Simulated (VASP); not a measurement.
A run of VASP 6.6.1:

The input INCAR:

```
  PREC = Accurate
  ENCUT = 520
  EDIFF = 1E-7
  ISMEAR = 0
  SIGMA = 0.05
  LREAL = Auto
  LASPH = T
  NELM = 150
  ALGO = Normal
  ISIF = 2
  LWAVE = F
  LCHARG = F
  ISPIN = 2
  MAGMOM = 0 0 0 0 0 0 0 0 0 0 0 0 0 0 0 0 0 0 0 0 0 0 0 0 0
  LORBIT = 11
  GGA = PE
  NBANDS = 89
```

The input KPOINTS:

```
regular mesh
0
Gamma
  2 2 2
```

Contents of POSCAR:

```
Si8O17
1.0
   -4.1773000000     -4.1773000000      0.0000000000
    4.1773000000     -4.1773000000      0.0000000000
    0.0000000000      0.0000000000      5.3310000000
Si O
8 17
Direct
    0.5180028966      0.4977395686     -0.0000452073
    0.0161659445      0.4970883106      0.2491600075
    0.5179021138      0.4956635865      0.4969692365
    0.0278277835      0.4680169009      0.7453579066
   -0.0062017332      0.0120794532      0.0184511349
    0.4978707538      0.0039895387      0.2501851435
   -0.0049254303     -0.0032458765      0.5011585068
    0.4987450028      0.0012851603      0.7492931908
    0.2134391832      0.4721910085      0.0087251923
   -0.0084978335      0.1925092763      0.2578927031
    0.8264432768      0.4960849113     -0.0035524292
    0.0069072128      0.8035842530      0.2536424686
    0.2193645417      0.4542794389      0.4821866442
    0.0041559141      0.1877934312      0.7518384918
    0.8248807842      0.5010637254      0.5024231851
   -0.0805850669      0.8336564288      0.7847349465
    0.6865053982      0.0083297824      0.0061234290
    0.5078311349      0.6946951380      0.2494667042
    0.2997254207      0.0028154550      0.0003670981
    0.5281660403      0.3056553276      0.2471528794
    0.6923218347      0.0005778852      0.4961132996
    0.5118483231      0.6923261437      0.7488017258
    0.3073168075      0.0150280085      0.4964076158
    0.5179398176      0.3044030833      0.7499457888
    0.1245480334      0.7336196826      0.7011954605
```

Potentials or basis: VASP PAW PBE potentials, release 64 (Si, O).

Launch:

```bash
$ cat potpaw_PBE.64/Si/POTCAR potpaw_PBE.64/O/POTCAR > POTCAR
$ mpirun -np 1 vasp_std > vasp.out
```

Hardware: 1 thread of Intel Xeon 8481C, with other jobs on the host.

**Question.** How long does it take, and how much memory?

**Answer.** Wall time 8.5 min on 1 thread of Intel Xeon 8481C (shared host), peak memory 0.44 GiB. Counts: scf iterations 17, k points 8.
